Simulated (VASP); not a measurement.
A run of VASP 6.6.1 is set up as follows.

POSCAR

```
Sc3ReBi
1.0
    5.2255450219      0.0000000000      0.0000000000
    0.0000000000      5.2255450219      0.0000000000
    0.0000000000      0.0000000000      5.2255450219
Sc Re Bi
3 1 1
Direct
    0.0000000000      0.5000000000      0.5000000000
    0.5000000000      0.0000000000      0.5000000000
    0.5000000000      0.5000000000      0.0000000000
    0.0000000000      0.0000000000      0.0000000000
    0.5000000000      0.5000000000      0.5000000000
```

The input INCAR.step1:

```
PREC = Accurate ; ENCUT = 600
ISMEAR = 0 ; SIGMA = 0.1
LREAL = F ; LASPH = T
NELM = 80 ; GGA = PE
ALGO = Normal ; EDIFF = 1E-4
LWAVE = T ; LCHARG = F
KPAR = 2
```

INCAR.step2

```
PREC = Accurate ; ENCUT = 600
EDIFF = 1E-6 ; ISMEAR = 0
SIGMA = 0.1 ; LREAL = F
LASPH = T ; NELM = 80
ALGO = Normal ; ISIF = 3
LWAVE = F ; LCHARG = F
METAGGA = R2SCAN ; LMIXTAU = T
IBRION = 2 ; NSW = 100
EDIFFG = -0.01 ; ISTART = 1
KPAR = 2
```

Contents of KPOINTS:

```
regular mesh
0
Gamma
  8 8 8
```

Potentials or basis: VASP PAW PBE potentials, release 64 (Sc_sv, Re, Bi_d).

The run is started by

```bash
$ cat potpaw_PBE.64/Sc_sv/POTCAR potpaw_PBE.64/Re/POTCAR potpaw_PBE.64/Bi_d/POTCAR > POTCAR
$ cp INCAR.step1 INCAR
$ mpirun -np 2 vasp_std > vasp.out
$ cp INCAR.step2 INCAR
$ mpirun -np 2 vasp_std > vasp.out
```

**Question.** Estimate the relaxed cell.

**Answer.** a = 5.232 Å, b = 5.232 Å, c = 5.232 Å, α = 90.00°, β = 90.00°, γ = 90.00°.

**Question.** Predict the relaxed volume.

**Answer.** 28.65 Å³/atom.

**Question.** Predict the space group after relaxing (to 0.1 Å).

**Answer.** Pm-3m (No. 221).

Step by step:
| step | energy change (eV) | largest force (eV/Å) | pressure (GPa) | volume (Å³) |
| --- | --- | --- | --- | --- |
| 1 | 0.0000 | 0.0000 | 0.24 | 142.69 |
| 2 | -0.0002 | 0.0000 | -0.14 | 143.57 |
| 3 | -0.0004 | 0.0000 | 0.00 | 143.23 |

Caveat: the PAW data sets were made with another functional, which shifts forces and pressure a little.

Cost: the r2SCAN cell relaxation behind this (5 atoms in its input) took 11 min of wall time on 2 MPI ranks of Intel Xeon 6975P-C (Granite Rapids). The host was shared, so the time is rough.
